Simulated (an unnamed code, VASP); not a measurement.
**One calculation of AlNi3, two programs**

```
Ni Al
1.0
     4.92099    0.00000    0.00000
    -2.46050    4.26171    0.00000
     0.00000    0.00000   22.03596
Ni Al
15 5
Direct
  0.49956 0.50044 0.32029
  0.49956 0.99912 0.32029
  0.00088 0.50044 0.32029
  0.16582 0.83418 0.40905
  0.16582 0.33163 0.40905
  0.66837 0.83418 0.40905
  0.83333 0.16667 0.50000
  0.83333 0.66667 0.50000
  0.33333 0.16667 0.50000
  0.50085 0.49915 0.59095
  0.50085 0.00170 0.59095
  0.99830 0.49915 0.59095
  0.16711 0.83289 0.67971
  0.16711 0.33421 0.67971
  0.66579 0.83289 0.67971
  0.00000 0.00000 0.31572
  0.66667 0.33333 0.40950
  0.33333 0.66667 0.50000
  0.00000 0.00000 0.59050
  0.66667 0.33333 0.68427
```

Alike in both runs: functional LDA; k mesh 9 × 9 × 1; occupations methfessel-paxton of order 1, width 0.1 eV; no spin polarisation.

The unnamed code relaxed the structure, and its values are those at the end. VASP's run is a single point on that final structure, the one shown.

```csv
,VASP,unnamed code
version,VASP 6.6.1,unnamed code
potentials or method,"VASP PAW LDA potentials, release 64 (Ni, Al)","scalar-relativistic, plane waves, PAW"
plane-wave cutoff (eV),520,420
valence electrons in the cell,165,285
```

VASP gave:

- gap on the k mesh at the Fermi level (eV): none
- rms of the force components (eV/Å): 0.006

Estimate the unnamed code's values.

gap on the k mesh at the Fermi level (eV): none; rms of the force components (eV/Å): 0.003.

The unnamed code warns that its potentials were made for another functional, while VASP's fit it. LDA's correlation is that of Perdew and Zunger in VASP and of Perdew and Wang (1992) in the unnamed code. A gap of «none» marks a metal or a gap that the smearing closes. VASP's potentials hold 165 valence electrons a cell and the unnamed code's 285, so a difference there can come from the potentials and not from the codes. The unnamed code's warnings: xc potential rough in thin density.

Run times:

|  | unnamed code | VASP |
| --- | --- | --- |
| wall time | 63 s | not given |
| run on | 4 threads | 1 core |
| processor | Intel Xeon Platinum 8259CL (Skylake/Cascade Lake) | virtual AMD Turin |
| launch command | `dft run input.yaml --threads 4 --pin off --max-ram 10240MiB --backend cpu --events-out ev --progress --plain --runs-dir out` | `mpirun -np 1 vasp_std > vasp.out` |

Each run was timed once on a host shared with other jobs, which can slow it. The unnamed code's time covers its whole relaxation, of 2 steps. The unnamed code was a development build.
